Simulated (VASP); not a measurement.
# Al: relaxation of cell and atoms with PBEsol

Al:

```
Al
1.0
    -1.59323    1.59323    1.59323
     1.59323   -1.59323    1.59323
     1.59323    1.59323   -1.59323
Al
1
Direct
  0.00000 0.00000 0.00000
```

This isn't the form of Al at room conditions, which is fcc.

| Quantity | Value |
| --- | --- |
| Program | VASP 6.6.1 |
| Task | relaxation of cell and atoms |
| Functional | PBEsol |
| Potentials or basis | VASP PAW PBE potentials, release 64 (Al) |
| Cutoff | 500 eV |
| k mesh | 17 × 17 × 17 |
| Occupations | fermi-dirac, width 0.05 eV |
| Spin | no spin polarisation |
| Dipole correction | no |
| Further INCAR settings | ALGO = Normal; EDIFF = 1e-07; IBRION = 2; EDIFFG = -0.005; NSW = 60; ISIF = 3 |

```
Relaxed volume                        : 16.56 Å³/atom
Relaxed cell                          : a = 2.781 Å, b = 2.781 Å, c = 2.781 Å, α = 109.47°, β = 109.47°, γ = 109.47°
Space group after relaxing (to 0.1 Å) : Im-3m (No. 229)
Energy gained by relaxing             : 2.1 meV/atom
Ionic steps                           : 3
Pressure after relaxing               : 0.0 GPa
Band gap on the k mesh                : zero (an odd number of electrons rules out a gap without spin polarisation)
```

Step by step:
```tsv
step	energy change (eV)	largest force (eV/Å)	pressure (GPa)	volume (Å³)
1	0.0000	0.0000	1.81	16.18
2	-0.0021	0.0000	-0.22	16.61
3	-0.0021	0.0000	0.00	16.56
```

Final structure:
```cif
data_structure
_symmetry_space_group_name_H-M 'P 1'
_symmetry_Int_Tables_number 1
_cell_length_a 2.7811
_cell_length_b 2.7811
_cell_length_c 2.7811
_cell_angle_alpha 109.471
_cell_angle_beta 109.471
_cell_angle_gamma 109.471
_cell_volume 16.56
loop_
_atom_site_label
_atom_site_type_symbol
_atom_site_fract_x
_atom_site_fract_y
_atom_site_fract_z
_atom_site_occupancy
Al1 Al 0.00000 0.00000 0.00000 1
```

Levels at points of the mesh, in eV from the Fermi level:
| k point | band 1 | band 2 | band 3 | band 4 | band 5 |
| --- | --- | --- | --- | --- | --- |
| (0.00, 0.00, 0.00) | -11.12 | 13.20 | 13.20 | 13.20 | 14.61 |

It took 11 s on 1 thread of Intel(R) Xeon(R) Processor (Emerald Rapids), with other jobs on the host, peak memory 0.13 GiB.

Caveat: the PAW data sets were made with another functional, which shifts forces and pressure a little.
